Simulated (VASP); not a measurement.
# CuAs2Cl (P4/nmm) in VASP: single point with PBE0

Aim: the single point of CuAs2Cl with PBE0.

Everything below comes from runs of VASP 6.6.1. Logs are shortened: lines on timing, memory, paths and dates and some standing lists are left out, and cuts for length are marked.

## 1. The cell of the first run

Symmetry: P4/nmm, No. 129, tetragonal system. Conventional cell: a = 3.854 Å, b = 3.854 Å, c = 9.781 Å, α = 90.00°, β = 90.00°, γ = 90.00°. Cl (site symmetry 4mm) has 8 As at 2.90 to 3.02 Å and 4 Cu at 3.21 Å and 4 Cl at 3.85 Å within 3.9 Å. Within 3.6 Å of As (site symmetry -4m2) lie 4 As at 2.72 Å and 4 Cl at 3.02 Å. As (site symmetry 4mm) has 4 Cu at 2.48 Å and 4 Cl at 2.90 Å within 3.3 Å. Cu (site symmetry -4m2) has 4 As at 2.48 Å and 4 Cu at 2.72 Å and 4 Cl at 3.21 Å within 3.3 Å.

## 2. Single point, PBE0

Input file POSCAR:

```
CuAs2Cl
1.0
    3.8537110000      0.0000000000      0.0000000000
    0.0000000000      3.8537110000      0.0000000000
    0.0000000000      0.0000000000      9.7809780000
Cl As Cu
2 4 2
Direct
    0.2500000000      0.2500000000      0.2380300000
    0.7500000000      0.7500000000      0.7619700000
    0.7500000000      0.2500000000      0.0000000000
    0.2500000000      0.7500000000      0.0000000000
    0.7500000000      0.7500000000      0.3400600000
    0.2500000000      0.2500000000      0.6599400000
    0.7500000000      0.2500000000      0.5000000000
    0.2500000000      0.7500000000      0.5000000000
```

Input file INCAR.step1:

```
SYSTEM = CuAs2Cl
PREC     = Accurate       ! precision mode
ENCUT    = 520            ! plane-wave cutoff, eV
EDIFF    = 1E-5           ! SCF threshold, eV
ISMEAR   = -1             ! smearing method
SIGMA    = 0.1            ! smearing width, eV
LREAL    = .FALSE.        ! projectors in reciprocal space
LASPH    = .TRUE.         ! aspherical terms in the spheres
NELM     = 120            ! most SCF steps
ALGO     = Normal         ! electronic algorithm
ISIF     = 2              ! what is computed and relaxed
LWAVE    = .TRUE.         ! write WAVECAR
LCHARG   = .FALSE.        ! write CHGCAR
NBANDS   = 38             ! bands
GGA      = PE             ! functional
GGA_COMPAT= .FALSE.
```

Input file INCAR.step2:

```
SYSTEM = CuAs2Cl
PREC     = Accurate       ! precision mode
ENCUT    = 520            ! plane-wave cutoff, eV
EDIFF    = 1E-6           ! SCF threshold, eV
ISMEAR   = -1             ! smearing method
SIGMA    = 0.1            ! smearing width, eV
LREAL    = .FALSE.        ! projectors in reciprocal space
LASPH    = .TRUE.         ! aspherical terms in the spheres
NELM     = 120            ! most SCF steps
ALGO     = Normal         ! electronic algorithm
ISIF     = 2              ! what is computed and relaxed
LWAVE    = .FALSE.        ! write WAVECAR
LCHARG   = .FALSE.        ! write CHGCAR
GGA      = PE             ! functional
LHFCALC  = .TRUE.         ! exact exchange
AEXX     = 0.25           ! exact-exchange fraction
PRECFOCK = Normal       
NBANDS   = 38             ! bands
ISTART   = 1            
GGA_COMPAT= .FALSE.
```

Input file KPOINTS:

```
regular mesh
0
G
  3 3 1
  0 0 0
```

Potentials or basis: VASP PAW PBE potentials, release 64 (Cl, As, Cu).

Command:

```bash
> cat potpaw_PBE.64/Cl/POTCAR potpaw_PBE.64/As/POTCAR potpaw_PBE.64/Cu/POTCAR > POTCAR
> cp INCAR.step1 INCAR
> mpirun -np 1 vasp_std > vasp.out
> cp INCAR.step2 INCAR
> mpirun -np 1 vasp_std > vasp.out
```

OUTCAR:

```text
SYSTEM = CuAs2Cl
   PREC = Accurate
   ENCUT = 520
   EDIFF = 1E-6
   ISMEAR = -1
   LREAL = .FALSE.
   LASPH = .TRUE.
   NELM = 120
   ISIF = 2
   GGA = PE
   LHFCALC = .TRUE.
   AEXX = 0.25
   PRECFOCK = Normal
   ISTART = 1

 ion  position               nearest neighbor table
   1  0.250  0.250  0.238-
   2  0.750  0.750  0.762-
   3  0.750  0.250  0.000-   4 2.72   4 2.72   4 2.72   4 2.72
   4  0.250  0.750  0.000-   3 2.72   3 2.72   3 2.72   3 2.72
   5  0.750  0.750  0.340-   7 2.48   8 2.48   7 2.48   8 2.48
   6  0.250  0.250  0.660-   7 2.48   8 2.48   8 2.48   7 2.48
   7  0.750  0.250  0.500-   5 2.48   6 2.48   5 2.48   6 2.48   8 2.72   8 2.72   8 2.72   8 2.72

   8  0.250  0.750  0.500-   5 2.48   6 2.48   6 2.48   5 2.48   7 2.72   7 2.72   7 2.72   7 2.72

  LATTYP: Found a simple tetragonal cell.
 ALAT       =     3.8537110000
 C/A-ratio  =     2.5380673330

  Lattice vectors:

 A1 = (   3.8537110000,   0.0000000000,   0.0000000000)
 A2 = (   0.0000000000,   3.8537110000,   0.0000000000)
 A3 = (   0.0000000000,   0.0000000000,   9.7809780000)

Analysis of symmetry for initial positions (statically):
=====================================================================
 Subroutine PRICEL returns:
 Original cell was already a primitive cell.

 Routine SETGRP: Setting up the symmetry group for a
 simple tetragonal supercell.

 Subroutine GETGRP returns: Found 16 space group operations
 (whereof  4 operations were pure point group operations)
 out of a pool of 16 trial point group operations.

The static configuration has the point symmetry C_2h.
 The point group associated with its full space group is D_4h.

Analysis of symmetry for dynamics (positions and initial velocities):
=====================================================================
 Subroutine PRICEL returns:
 Original cell was already a primitive cell.

 Routine SETGRP: Setting up the symmetry group for a
 simple tetragonal supercell.

 Subroutine GETGRP returns: Found 16 space group operations
 (whereof  4 operations were pure point group operations)
 out of a pool of 16 trial point group operations.

The dynamic configuration has the point symmetry C_2h.
 The point group associated with its full space group is D_4h.

 Subroutine INISYM returns: Found 16 space group operations
 (whereof  4 operations are pure point group operations),
 and found     1 'primitive' translations

----------------------------------------------------------------------------------------

                                     Primitive cell

  volume of cell :     145.2582

  direct lattice vectors                    reciprocal lattice vectors
     3.853711000  0.000000000  0.000000000     0.259490138  0.000000000  0.000000000
     0.000000000  3.853711000  0.000000000     0.000000000  0.259490138  0.000000000
     0.000000000  0.000000000  9.780978000     0.000000000  0.000000000  0.102239265

  length of vectors
     3.853711000  3.853711000  9.780978000     0.259490138  0.259490138  0.102239265

  position of ions in fractional coordinates (direct lattice)
     0.250000000  0.250000000  0.238030000
     0.750000000  0.750000000  0.761970000
     0.750000000  0.250000000  0.000000000
     0.250000000  0.750000000  0.000000000
     0.750000000  0.750000000  0.340060000
     0.250000000  0.250000000  0.659940000
     0.750000000  0.250000000  0.500000000
     0.250000000  0.750000000  0.500000000

  ion indices of the primitive-cell ions
   primitive index   ion index
                 1           1
                 2           2
                 3           3
                 4           4
                 5           5
                 6           6
                 7           7
                 8           8

----------------------------------------------------------------------------------------

 KPOINTS: regular mesh

Automatic generation of k-mesh.
 Grid dimensions read from file:
 generate k-points for:    3    3    1

 Generating k-lattice:

  Cartesian coordinates                     Fractional coordinates (reciprocal lattice)
     0.086496713  0.000000000  0.000000000     0.333333333  0.000000000  0.000000000
     0.000000000  0.086496713  0.000000000     0.000000000  0.333333333  0.000000000
     0.000000000  0.000000000  0.102239265     0.000000000  0.000000000  1.000000000

  Length of vectors
     0.086496713  0.086496713  0.102239265

  Shift w.r.t. Gamma in fractional coordinates (k-lattice)
     0.000000000  0.000000000  0.000000000

 Subroutine IBZKPT returns following result:
 ===========================================

 Found      3 irreducible k-points:

 Following reciprocal coordinates:
            Coordinates               Weight
  0.000000  0.000000  0.000000      1.000000
  0.333333  0.000000  0.000000      4.000000
  0.333333  0.333333  0.000000      4.000000
   k-points           NKPTS =      3   k-points in BZ     NKDIM =      9   number of bands    NBANDS=     38
   number of dos      NEDOS =    301   number of ions     NIONS =      8
   total plane-waves  NPLWV =  72000
   dimension x,y,z NGX =    30 NGY =   30 NGZ =   80
   dimension x,y,z NGXF=    60 NGYF=   60 NGZF=  160
   ions per type =               2   4   2
   NGX,Y,Z   is equivalent  to a cutoff of  12.94, 12.94, 13.60 a.u.
   NGXF,Y,Z  is equivalent  to a cutoff of  25.88, 25.88, 27.19 a.u.
 SYSTEM =  CuAs2Cl
   PREC   = accura    normal or accurate (medium, high low for compatibility)
   ISTART =      1    job   : 0-new  1-cont  2-samecut
   ICHARG =      0    charge: 1-file 2-atom 10-const
   ISPIN  =      1    spin polarized calculation?
   LNONCOLLINEAR =      F non collinear calculations
   LSORBIT =      F    spin-orbit coupling
   LASPH  =      T    aspherical Exc in radial PAW
   ENCUT  =  520.0 eV  38.22 Ry    6.18 a.u.   7.17  7.17 18.19*2*pi/ulx,y,z
   NELM   =    120;   NELMIN=  2; NELMDL=  0     # of ELM steps
   EDIFF  = 0.1E-05   stopping-criterion for ELM
   LREAL  =      F    real-space projection
   EDIFFG = 0.1E-04   stopping-criterion for IOM
   NSW    =      0    number of steps for IOM
   IBRION =     -1    ionic relax: 0-MD 1-quasi-New 2-CG
   NFREE  =      0    steps in history (QN), initial steepest desc. (CG)
   ISIF   =      2    stress and relaxation
   ISYM   =      3    0-nonsym 1-usesym 2-fastsym
   POTIM  = 0.5000    time-step for ionic-motion
   TEBEG  =    0.0;   TEEND  =   0.0 temperature during run
   PSTRESS=    0.0 pullay stress
   NELECT =      56.0000    total number of electrons
   NUPDOWN=      -1.0000    fix difference up-down
   EMIN   =  10.00;   EMAX   =-10.00  energy-range for DOS
   EFERMI =   0.00;   METHOD = LEGACY
   ISMEAR =    -1;   SIGMA  =   0.10  broadening in eV -4-tet -1-fermi 0-gaus
   EFERMI_NEDOS =   21; number of points for ismear=-14 and -15
   IALGO  =     38    algorithm
   IMIX   =      1    mixing-type and parameters
     AMIX     =   0.40;   BMIX     =  1.00
     AMIX_MAG =   1.60;   BMIX_MAG =  1.00
  volume/ion in A,a.u.               =      18.16       122.53
  Fermi-wavevector in a.u.,A,eV,Ry     =   1.191491  2.251591 19.315512  1.419650
  Thomas-Fermi vector in A             =   2.327551
   LORBIT       =      0    0 simple, 1 ext, 2 COOP (PROOUT), +10 PAW based schemes
   GGA     = PE    functional components
   LHFCALC =     T    Hartree Fock is set to
   PRECFOCK=normal    Normal, Fast or Accurate (Low or Medium for compatibility)
   ENCUT4O =  -1.0   cutoff for four orbital integrals eV
   NKREDX  =     1    reduce k-point grid by
   NKREDY  =     1    reduce k-point grid by
   NKREDZ  =     1    reduce k-point grid by
   AEXX    =    0.2500 exact exchange contribution
   HFSCREEN=    0.0000 screening length (either q_TF or 0.3 A-1)
   HFSCREENC=   0.0000 screening length for correlation (either q_TF or 0.3 A-1)
   ENCUTFOCK=  -1.0 apply spherical cutoff to Coloumb kernel
   IVDW    =     0    specifies the selected vdW correction
   LEPSILON=     F    determine dielectric tensor
   LRPA    =     F    only Hartree local field effects (RPA)
 non-spin polarized calculation
  energy-cutoff  :      520.00
  volume of cell :      145.26
 maximum number of plane-waves:      3934
 NGX is ok and might be reduce to    30

 number of electron      55.9999982 magnetization

 Free energy of the ion-electron system (eV)
  ---------------------------------------------------
  ext. energy  EPLUGINS =         0.00000000
  ---------------------------------------------------
  free energy    TOTEN  =       -34.47423855 eV

  energy without entropy =      -34.46573095  energy(sigma->0) =      -34.46998475

 E-fermi :   5.6346     XC(G=0):  -8.3556

 val. band max:        5.1833667663   @ k =   0.0000   0.0000   0.0000
 cond. band min:       6.2120207919   @ k =   0.3333   0.3333   0.0000
 fundamental gap:      1.0286540256
 Fermi energy:         5.6346110356

 k-point     1 :       0.0000    0.0000    0.0000
  band No.  band energies     occupation
      1     -13.4079      2.00000
      2     -13.1126      2.00000
      3     -10.0519      2.00000
      4      -7.6485      2.00000
      5      -6.6303      2.00000
      6      -3.0960      2.00000
[... 30 lines left out ...]
     37      11.3796      0.00000
     38      11.4192      0.00000

 k-point     2 :       0.3333    0.0000    0.0000
  band No.  band energies     occupation
      1     -13.0068      2.00000
      2     -12.8581      2.00000
      3      -9.0852      2.00000
      4      -7.6417      2.00000
      5      -7.2428      2.00000
      6      -6.0925      2.00000
[... 30 lines left out ...]
     37      12.4840      0.00000
     38      12.7680      0.00000

 k-point     3 :       0.3333    0.3333    0.0000
  band No.  band energies     occupation
      1     -12.7338      2.00000
      2     -12.6637      2.00000
      3      -8.2399      2.00000
      4      -7.1681      2.00000
      5      -6.8742      2.00000
      6      -6.4534      2.00000
[... 30 lines left out ...]
     37      12.7467      0.00000
     38      13.0554      0.00000

------------------------ aborting loop because EDIFF is reached ----------------------------------------

  FORCE on cell =-STRESS in cart. coord.  units (eV):
  Direction    XX          YY          ZZ          XY          YZ          ZX
  --------------------------------------------------------------------------------------
  -------------------------------------------------------------------------------------
  Total        0.5115586      0.5115586      2.6986258      0.0000000     -0.0000000      0.0000000
  in kB        5.6424201      5.6424201     29.7654655      0.0000000     -0.0000000      0.0000000
  external PRESSURE =      13.6834353 kB  Pullay stress =       0.0000000 kB

 VOLUME and BASIS-vectors are now :
 -----------------------------------------------------------------------------
  energy-cutoff  :      520.00
  volume of cell :      145.26
      direct lattice vectors                 reciprocal lattice vectors
     3.853711000  0.000000000  0.000000000     0.259490138  0.000000000  0.000000000
     0.000000000  3.853711000  0.000000000     0.000000000  0.259490138  0.000000000
     0.000000000  0.000000000  9.780978000     0.000000000  0.000000000  0.102239265

 POSITION                                       TOTAL-FORCE (eV/Angst)
 -----------------------------------------------------------------------------------
      0.96343      0.96343      2.32817         0.000000     -0.000000     -1.777124
      2.89028      2.89028      7.45281         0.000000     -0.000000      1.777124
      2.89028      0.96343      0.00000        -0.000000      0.000000      0.000000
      0.96343      2.89028      0.00000         0.000000     -0.000000      0.000000
      2.89028      2.89028      3.32612         0.000000     -0.000000      1.546672
      0.96343      0.96343      6.45486        -0.000000      0.000000     -1.546672
      2.89028      0.96343      4.89049        -0.000000      0.000000     -0.000000
      0.96343      2.89028      4.89049         0.000000     -0.000000      0.000000
 -----------------------------------------------------------------------------------
    total drift:                               -0.000001     -0.000001     -0.000004

  FREE ENERGIE OF THE ION-ELECTRON SYSTEM (eV)
  ---------------------------------------------------
  free  energy   TOTEN  =       -34.4742385471 eV

  energy  without entropy=      -34.4657309535  energy(sigma->0) =      -34.46998475
```

Run time: 15 min. Hardware: 1 thread of Intel Xeon 8481C, shared host; peak memory 0.29 GiB.

What came out:

```
Free energy            : -34.4742 eV
Pressure               : 1.4 GPa
Largest force          : 1.777 eV/Å
Band gap on the k mesh : zero (bands 28 and 29 overlap by 1.45 eV)
```

Forces on the atoms (eV/Å):
```
Cl   0.000  0.000 -1.777
Cl   0.000  0.000  1.777
As   0.000  0.000  0.000
As   0.000  0.000  0.000
As   0.000  0.000  1.547
As   0.000  0.000 -1.547
Cu   0.000  0.000  0.000
Cu   0.000  0.000  0.000
```

Stress tensor (GPa, compression positive):
```
0.56 0.00 0.00
0.00 0.56 0.00
0.00 0.00 2.98
```

Caveat: the k points lie up to 0.64 Å⁻¹ apart, too coarse for converged energies and pressures of a metal; the PAW data sets were made with another functional, which shifts forces and pressure a little.

The gap in the log of VASP goes by the Fermi energy; the results here count the filled bands.